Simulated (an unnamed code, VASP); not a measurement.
**One calculation of ZrNb2N4, two programs**

Contents of INCAR:

```
ALGO     = Normal         # electronic algorithm
EDIFF    = 1E-6           # SCF threshold, eV
EDIFFG   = -0.01          # ionic threshold
ENCUT    = 600            # plane-wave cutoff, eV
GGA      = PE             # functional
IBRION   = 2              # ionic algorithm
ISIF     = 3              # what is computed and relaxed
ISMEAR   = 0              # smearing method
LASPH    = T              # aspherical terms in the spheres
LCHARG   = F              # write CHGCAR
LREAL    = F              # projectors in reciprocal space
LWAVE    = F              # write WAVECAR
NELM     = 80             # most SCF steps
NSW      = 100            # ionic steps
PREC     = Accurate       # precision mode
SIGMA    = 0.1            # smearing width, eV
```

File KPOINTS:

```
k-points
0
Gamma
  8 8 6
```

Contents of POSCAR:

```
ZrNb2N4
1.0
    3.6621104572      0.0000000000      0.0000000000
    0.0000000000      4.2891560555      0.0000000000
    0.0000000000      0.0000000000      6.3579957756
Zr Nb N
1 2 4
Direct
    0.0000000000      0.0000000000      0.6328454194
    0.5000000000      0.0000000000      0.1737153772
    0.5000000000      0.5000000000      0.8481856500
    0.0000000000      0.5000000000      0.7106243821
    0.5000000000      0.5000000000      0.1520147918
    0.5000000000      0.0000000000      0.8410879332
    0.0000000000      0.0000000000      0.3081774263
```

Input for the unnamed code:

```yaml
crystal:
  lattice:
    - [3.6621104572, 0.0, 0.0]
    - [0.0, 4.2891560555, 0.0]
    - [0.0, 0.0, 6.3579957756]
  atoms:
    - { symbol: Zr, position: [0.0, 0.0, 0.6328454194] }
    - { symbol: Nb, position: [0.5, 0.0, 0.1737153772] }
    - { symbol: Nb, position: [0.5, 0.5, 0.84818565] }
    - { symbol: "N", position: [0.0, 0.5, 0.7106243821] }
    - { symbol: "N", position: [0.5, 0.5, 0.1520147918] }
    - { symbol: "N", position: [0.5, 0.0, 0.8410879332] }
    - { symbol: "N", position: [0.0, 0.0, 0.3081774263] }
basis:
  ecutwfc: 420
kpoints:
  mp_grid: { grid: [8, 8, 6] }
hamiltonian:
  xc: pbe
scf:
  occupations: { method: gaussian, width: 0.1 }
output:
  forces: true
  stress: true
  eigenvalues: true
  write_density: true
  write_potential: true
  elf: true
  volumetric_format: npy
relax:
  adjacent_minimum: "off"
  f_tol: 0.01
  max_steps: 80
  cell: { stress_tol: 0.05 }
```

Change from the starting cell: species swapped into the Al2ZnSe4 type (Pm, No. 6).

Alike in both runs: task relaxation of cell and atoms; functional PBE; k mesh 8 × 8 × 6; occupations gaussian, width 0.1 eV; no spin polarisation.

```csv
,VASP,unnamed code
version,VASP 6.6.1,unnamed code
potentials or method,"VASP PAW PBE potentials, release 64 (Zr_sv, Nb_sv, N)","scalar-relativistic, plane waves, PAW"
plane-wave cutoff (eV),600,420
valence electrons in the cell,58,58
```

The unnamed code gave:

- gap on the k mesh at the Fermi level, each at its own relaxed structure (eV): none
- relaxed volume (Å³/atom): 14.26
- relaxed length of the cell vector where the two differ most in proportion (Å): 4.288

Task: What did VASP give for the same quantities?

Result: gap on the k mesh at the Fermi level, each at its own relaxed structure (eV): none; relaxed volume (Å³/atom): 14.24; relaxed length of the cell vector where the two differ most in proportion (Å): 4.285.

A gap of «none» marks a metal or a gap that the smearing closes.

Cost of the runs:

- unnamed code: 62 s of wall time on 1 thread of an AMD EPYC 9R45 (Zen 5), started by `dft run input.yaml --threads 1 --pin off --max-ram 2560MiB --backend cpu --events-out ev --progress --plain --runs-dir out`.

Each run was timed once on a shared host, so it is rough. The unnamed code's time covers its whole relaxation, of 5 steps. The unnamed code was a development build. These times show the scale of the cost.
